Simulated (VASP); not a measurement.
# SiGe3 (P-6m2) in VASP: further runs

SiGe3 is run at these levels: PBE; tasks: single point.

All numbers are computed with VASP 6.6.1; they aren't measurements. Logs are shortened: lines on timing, memory, paths and dates and some standing lists are left out, and cuts for length are marked.

## 1. The cell of the first run

The structure is hexagonal, space group P-6m2 (No. 187). The conventional cell has a = 2.963 Å, b = 2.963 Å, c = 9.607 Å, α = 90.00°, β = 90.00°, γ = 120.00°. Within 3.9 Å of Si (site symmetry -6m2) lie 6 Ge at 2.95 Å and 6 Si at 2.96 Å. Within 3.9 Å of Ge (site symmetry 3m) lie 3 Si at 2.95 Å and 9 Ge at 2.95 to 2.96 Å. Within 3.9 Å of Ge (site symmetry -6m2) lie 12 Ge at 2.95 to 2.96 Å.

## 2. Single point, PBE

File INCAR:

```
SYSTEM = SiGe3
PREC = Accurate ; ENCUT = 520
EDIFF = 1E-6 ; ISMEAR = 0
SIGMA = 0.1 ; LREAL = .FALSE.
LASPH = .TRUE. ; NELM = 80
ALGO = Normal ; ISIF = 2
LWAVE = .FALSE. ; LCHARG = .TRUE.
GGA = PE ; LELF = .TRUE.
LVHAR = .TRUE. ; NBANDS = 31
```

File KPOINTS:

```
Automatic mesh
0
G
  6 6 2
  0 0 0
```

File POSCAR:

```
SiGe3
1.0
    2.9631237800      0.0000000000      0.0000000000
   -1.4815618900      2.5661404700      0.0000000000
    0.0000000000      0.0000000000      9.6069372300
Si Ge
1 3
Direct
    0.3333333300      0.6666666700      0.0000000000
    0.6666666700      0.3333333300      0.2500000000
    0.6666666700      0.3333333300      0.7500000000
    0.3333333300      0.6666666700      0.5000000000
```

Potentials or basis: VASP PAW PBE potentials, release 64 (Si, Ge_d).

The run is started by

```bash
$ cat potpaw_PBE.64/Si/POTCAR potpaw_PBE.64/Ge_d/POTCAR > POTCAR
$ mpirun -np 1 vasp_std > vasp.out
```

OUTCAR:

```text
SYSTEM = SiGe3
   PREC = Accurate
   ENCUT = 520
   EDIFF = 1E-6
   ISMEAR = 0
   LREAL = .FALSE.
   LASPH = .TRUE.
   NELM = 80
   ISIF = 2
   GGA = PE

 ion  position               nearest neighbor table
   1  0.333  0.667  0.000-   2 2.95   3 2.95   2 2.95   3 2.95   2 2.95   3 2.95
   2  0.667  0.333  0.250-   1 2.95   1 2.95   1 2.95
   3  0.667  0.333  0.750-   1 2.95   1 2.95   1 2.95
   4  0.333  0.667  0.500-

  LATTYP: Found a hexagonal cell.
 ALAT       =     2.9631237800
 C/A-ratio  =     3.2421653442

  Lattice vectors:

 A1 = (   2.9631237800,   0.0000000000,   0.0000000000)
 A2 = (  -1.4815618900,   2.5661404700,   0.0000000000)
 A3 = (   0.0000000000,   0.0000000000,   9.6069372300)

Analysis of symmetry for initial positions (statically):
=====================================================================
 Subroutine PRICEL returns:
 Original cell was already a primitive cell.

 Routine SETGRP: Setting up the symmetry group for a
 hexagonal supercell.

 Subroutine GETGRP returns: Found 12 space group operations
 (whereof 12 operations were pure point group operations)
 out of a pool of 24 trial point group operations.

The static configuration has the point symmetry D_3h.

Analysis of symmetry for dynamics (positions and initial velocities):
=====================================================================
 Subroutine PRICEL returns:
 Original cell was already a primitive cell.

 Routine SETGRP: Setting up the symmetry group for a
 hexagonal supercell.

 Subroutine GETGRP returns: Found 12 space group operations
 (whereof 12 operations were pure point group operations)
 out of a pool of 24 trial point group operations.

The dynamic configuration has the point symmetry D_3h.

 Subroutine INISYM returns: Found 12 space group operations
 (whereof 12 operations are pure point group operations),
 and found     1 'primitive' translations

----------------------------------------------------------------------------------------

                                     Primitive cell

  volume of cell :      73.0492

  direct lattice vectors                    reciprocal lattice vectors
     2.963123780  0.000000000  0.000000000     0.337481683  0.194845140  0.000000000
    -1.481561890  2.566140470  0.000000000     0.000000000  0.389690281  0.000000000
     0.000000000  0.000000000  9.606937230     0.000000000  0.000000000  0.104091447

  length of vectors
     2.963123780  2.963123782  9.606937230     0.389690281  0.389690281  0.104091447

  position of ions in fractional coordinates (direct lattice)
     0.333333330  0.666666670  0.000000000
     0.666666670  0.333333330  0.250000000
     0.666666670  0.333333330  0.750000000
     0.333333330  0.666666670  0.500000000

  ion indices of the primitive-cell ions
   primitive index   ion index
                 1           1
                 2           2
                 3           3
                 4           4

----------------------------------------------------------------------------------------

 KPOINTS: Automatic mesh

Automatic generation of k-mesh.
 Grid dimensions read from file:
 generate k-points for:    6    6    2

 Generating k-lattice:

  Cartesian coordinates                     Fractional coordinates (reciprocal lattice)
     0.056246947  0.032474190  0.000000000     0.166666667  0.000000000  0.000000000
     0.000000000  0.064948380  0.000000000     0.000000000  0.166666667  0.000000000
     0.000000000  0.000000000  0.052045724     0.000000000  0.000000000  0.500000000

  Length of vectors
     0.064948380  0.064948380  0.052045724

  Shift w.r.t. Gamma in fractional coordinates (k-lattice)
     0.000000000  0.000000000  0.000000000

 Subroutine IBZKPT returns following result:
 ===========================================

 Found     14 irreducible k-points:

 Following reciprocal coordinates:
            Coordinates               Weight
  0.000000  0.000000  0.000000      1.000000
  0.166667 -0.000000  0.000000      6.000000
  0.333333  0.000000  0.000000      6.000000
  0.500000 -0.000000  0.000000      3.000000
  0.166667  0.166667  0.000000      6.000000
  0.333333  0.166667  0.000000     12.000000
  0.333333  0.333333  0.000000      2.000000
  0.000000  0.000000  0.500000      1.000000
  0.166667 -0.000000  0.500000      6.000000
  0.333333  0.000000  0.500000      6.000000
  0.500000 -0.000000  0.500000      3.000000
  0.166667  0.166667  0.500000      6.000000
  0.333333  0.166667  0.500000     12.000000
  0.333333  0.333333  0.500000      2.000000
   k-points           NKPTS =     14   k-points in BZ     NKDIM =     14   number of bands    NBANDS=     31
   number of dos      NEDOS =    301   number of ions     NIONS =      4
   total plane-waves  NPLWV =  41472
   dimension x,y,z NGX =    24 NGY =   24 NGZ =   72
   dimension x,y,z NGXF=    48 NGYF=   48 NGZF=  144
   ions per type =               1   3
   NGX,Y,Z   is equivalent  to a cutoff of  13.47, 13.47, 12.46 a.u.
   NGXF,Y,Z  is equivalent  to a cutoff of  26.93, 26.93, 24.92 a.u.
 SYSTEM =  SiGe3
   PREC   = accura    normal or accurate (medium, high low for compatibility)
   ISTART =      0    job   : 0-new  1-cont  2-samecut
   ICHARG =      2    charge: 1-file 2-atom 10-const
   ISPIN  =      1    spin polarized calculation?
   LNONCOLLINEAR =      F non collinear calculations
   LSORBIT =      F    spin-orbit coupling
   LASPH  =      T    aspherical Exc in radial PAW
   ENCUT  =  520.0 eV  38.22 Ry    6.18 a.u.   5.51  5.51 17.86*2*pi/ulx,y,z
   NELM   =     80;   NELMIN=  2; NELMDL= -5     # of ELM steps
   EDIFF  = 0.1E-05   stopping-criterion for ELM
   LREAL  =      F    real-space projection
[... 7 lines left out ...]
   TEBEG  =    0.0;   TEEND  =   0.0 temperature during run
   PSTRESS=    0.0 pullay stress
   NELECT =      46.0000    total number of electrons
   NUPDOWN=      -1.0000    fix difference up-down
   EMIN   =  10.00;   EMAX   =-10.00  energy-range for DOS
   EFERMI =   0.00;   METHOD = LEGACY
   ISMEAR =     0;   SIGMA  =   0.10  broadening in eV -4-tet -1-fermi 0-gaus
   EFERMI_NEDOS =   21; number of points for ismear=-14 and -15
   IALGO  =     38    algorithm
   IMIX   =      4    mixing-type and parameters
     AMIX     =   0.40;   BMIX     =  1.00
     AMIX_MAG =   1.60;   BMIX_MAG =  1.00
  volume/ion in A,a.u.               =      18.26       123.24
  Fermi-wavevector in a.u.,A,eV,Ry     =   1.403209  2.651681 26.789813  1.968996
  Thomas-Fermi vector in A             =   2.525894
   LORBIT       =      0    0 simple, 1 ext, 2 COOP (PROOUT), +10 PAW based schemes
   GGA     = PE    functional components
   LHFCALC =     F    Hartree Fock is set to
   AEXX    =    0.0000 exact exchange contribution
   IVDW    =     0    specifies the selected vdW correction
   LEPSILON=     F    determine dielectric tensor
   LRPA    =     F    only Hartree local field effects (RPA)
 non-spin polarized calculation
 Gauss-broadening in eV      SIGMA  =   0.10
  energy-cutoff  :      520.00
  volume of cell :       73.05
 maximum number of plane-waves:      2004
 NGX is ok and might be reduce to    24

 number of electron      45.9999960 magnetization

 Free energy of the ion-electron system (eV)
  ---------------------------------------------------
  ext. energy  EPLUGINS =         0.00000000
  ---------------------------------------------------
  free energy    TOTEN  =       -17.21518439 eV

  energy without entropy =      -17.20623097  energy(sigma->0) =      -17.21070768

 E-fermi :   7.3677     XC(G=0): -11.1689

 val. band max:        7.3406251310   @ k =   0.1667   0.1667   0.5000
 cond. band min:       7.3960316738   @ k =   0.1667   0.1667   0.5000
 fundamental gap:      0.0554065427
 Fermi energy:         7.3676799525

 k-point     1 :       0.0000    0.0000    0.0000
  band No.  band energies     occupation
      1     -17.6129      2.00000
      2     -17.6104      2.00000
      3     -17.6104      2.00000
      4     -17.5828      2.00000
      5     -17.5828      2.00000
      6     -17.5750      2.00000
[... 23 lines left out ...]
     30      15.8477      0.00000
     31      16.5878      0.00000

 k-point     2 :       0.1667   -0.0000    0.0000
  band No.  band energies     occupation
      1     -17.6225      2.00000
      2     -17.5997      2.00000
      3     -17.5934      2.00000
      4     -17.5873      2.00000
      5     -17.5767      2.00000
      6     -17.5725      2.00000
[... 23 lines left out ...]
     30      15.4525      0.00000
     31      16.0197      0.00000

 k-point     3 :       0.3333    0.0000    0.0000
  band No.  band energies     occupation
      1     -17.6436      2.00000
      2     -17.6123      2.00000
      3     -17.5969      2.00000
      4     -17.5920      2.00000
      5     -17.5800      2.00000
      6     -17.5766      2.00000
[... 23 lines left out ...]
     30      11.9861      0.00000
     31      13.8471      0.00000

 k-point     4 :       0.5000   -0.0000    0.0000
  band No.  band energies     occupation
      1     -17.6538      2.00000
      2     -17.6217      2.00000
      3     -17.6053      2.00000
      4     -17.6019      2.00000
      5     -17.5863      2.00000
      6     -17.5813      2.00000
[... 23 lines left out ...]
     30      12.0547      0.00000
     31      13.1772      0.00000

 k-point     5 :       0.1667    0.1667    0.0000
  band No.  band energies     occupation
      1     -17.6179      2.00000
      2     -17.6051      2.00000
      3     -17.6019      2.00000
      4     -17.5801      2.00000
      5     -17.5709      2.00000
      6     -17.5681      2.00000
[... 23 lines left out ...]
     30      12.7954      0.00000
     31      13.1696      0.00000

 k-point     6 :       0.3333    0.1667    0.0000
  band No.  band energies     occupation
      1     -17.6258      2.00000
      2     -17.6148      2.00000
      3     -17.5920      2.00000
      4     -17.5902      2.00000
      5     -17.5756      2.00000
      6     -17.5711      2.00000
[... 23 lines left out ...]
     30      12.3274      0.00000
     31      12.4678      0.00000

 k-point     7 :       0.3333    0.3333    0.0000
  band No.  band energies     occupation
      1     -17.6135      2.00000
      2     -17.5998      2.00000
      3     -17.5915      2.00000
      4     -17.5746      2.00000
      5     -17.5659      2.00000
      6     -17.5449      2.00000
[... 23 lines left out ...]
     30      12.0802      0.00000
     31      13.3637      0.00000

 k-point     8 :       0.0000    0.0000    0.5000
  band No.  band energies     occupation
      1     -17.6129      2.00000
      2     -17.6104      2.00000
      3     -17.6104      2.00000
      4     -17.5828      2.00000
      5     -17.5828      2.00000
      6     -17.5743      2.00000
[... 23 lines left out ...]
     30      15.8738      0.00000
     31      15.8739      0.00000

 k-point     9 :       0.1667   -0.0000    0.5000
  band No.  band energies     occupation
      1     -17.6225      2.00000
      2     -17.5997      2.00000
      3     -17.5935      2.00000
      4     -17.5873      2.00000
      5     -17.5766      2.00000
      6     -17.5725      2.00000
[... 23 lines left out ...]
     30      14.9609      0.00000
     31      15.1801      0.00000

 k-point    10 :       0.3333    0.0000    0.5000
  band No.  band energies     occupation
      1     -17.6436      2.00000
      2     -17.6124      2.00000
      3     -17.5968      2.00000
      4     -17.5921      2.00000
      5     -17.5798      2.00000
      6     -17.5766      2.00000
[... 23 lines left out ...]
     30      13.5372      0.00000
     31      13.6558      0.00000

 k-point    11 :       0.5000   -0.0000    0.5000
  band No.  band energies     occupation
      1     -17.6538      2.00000
      2     -17.6218      2.00000
      3     -17.6053      2.00000
      4     -17.6019      2.00000
      5     -17.5861      2.00000
      6     -17.5813      2.00000
[... 23 lines left out ...]
     30      12.9916      0.00000
     31      13.0581      0.00000

 k-point    12 :       0.1667    0.1667    0.5000
  band No.  band energies     occupation
      1     -17.6179      2.00000
      2     -17.6051      2.00000
      3     -17.6020      2.00000
      4     -17.5802      2.00000
      5     -17.5710      2.00000
      6     -17.5680      2.00000
[... 23 lines left out ...]
     30      14.1137      0.00000
     31      14.1947      0.00000

 k-point    13 :       0.3333    0.1667    0.5000
  band No.  band energies     occupation
      1     -17.6258      2.00000
      2     -17.6149      2.00000
      3     -17.5921      2.00000
      4     -17.5901      2.00000
      5     -17.5757      2.00000
      6     -17.5709      2.00000
[... 23 lines left out ...]
     30      12.0831      0.00000
     31      12.3549      0.00000

 k-point    14 :       0.3333    0.3333    0.5000
  band No.  band energies     occupation
      1     -17.6135      2.00000
      2     -17.5999      2.00000
      3     -17.5914      2.00000
      4     -17.5745      2.00000
      5     -17.5658      2.00000
      6     -17.5452      2.00000
[... 23 lines left out ...]
     30      10.9363      0.00000
     31      11.0159      0.00000

------------------------ aborting loop because EDIFF is reached ----------------------------------------

  FORCE on cell =-STRESS in cart. coord.  units (eV):
  Direction    XX          YY          ZZ          XY          YZ          ZX
  --------------------------------------------------------------------------------------
  -------------------------------------------------------------------------------------
  Total       -0.4310208     -0.4310208     -0.1085970      0.0000000      0.0000000      0.0000000
  in kB       -9.4535227     -9.4535227     -2.3818440      0.0000000      0.0000000      0.0000000
  external PRESSURE =      -7.0962965 kB  Pullay stress =       0.0000000 kB

 VOLUME and BASIS-vectors are now :
 -----------------------------------------------------------------------------
  energy-cutoff  :      520.00
  volume of cell :       73.05
      direct lattice vectors                 reciprocal lattice vectors
     2.963123780  0.000000000  0.000000000     0.337481683  0.194845140  0.000000000
    -1.481561890  2.566140470  0.000000000     0.000000000  0.389690281  0.000000000
     0.000000000  0.000000000  9.606937230     0.000000000  0.000000000  0.104091447

 POSITION                                       TOTAL-FORCE (eV/Angst)
 -----------------------------------------------------------------------------------
     -0.00000      1.71076      0.00000        -0.000000      0.000000      0.000000
      1.48156      0.85538      2.40173        -0.000000      0.000000     -0.397618
      1.48156      0.85538      7.20520         0.000000     -0.000000      0.397618
     -0.00000      1.71076      4.80347         0.000000      0.000000      0.000000
 -----------------------------------------------------------------------------------
    total drift:                               -0.000007      0.000004      0.000000

  FREE ENERGIE OF THE ION-ELECTRON SYSTEM (eV)
  ---------------------------------------------------
  free  energy   TOTEN  =       -17.2151843885 eV

  energy  without entropy=      -17.2062309698  energy(sigma->0) =      -17.21070768
```

Run time: 14 s. Hardware: 1 thread of Intel Xeon 6975P-C (Granite Rapids), shared host; peak memory 0.19 GiB.

What came out:

| Property | Result |
| --- | --- |
| Free energy | -17.2152 eV |
| Pressure | -0.7 GPa |
| Largest force | 0.398 eV/Å |
| Band gap on the k mesh | zero (bands 23 and 24 overlap by 9.23 eV) |

Forces on the atoms (eV/Å):
```
Si   0.000  0.000  0.000
Ge   0.000  0.000 -0.398
Ge   0.000  0.000  0.398
Ge   0.000  0.000  0.000
```

Caveat: the k points lie up to 0.41 Å⁻¹ apart, too coarse for converged energies and pressures of a metal.

[end of part 1 of 2]

The gap in the log of VASP goes by the Fermi energy; the results here count the filled bands.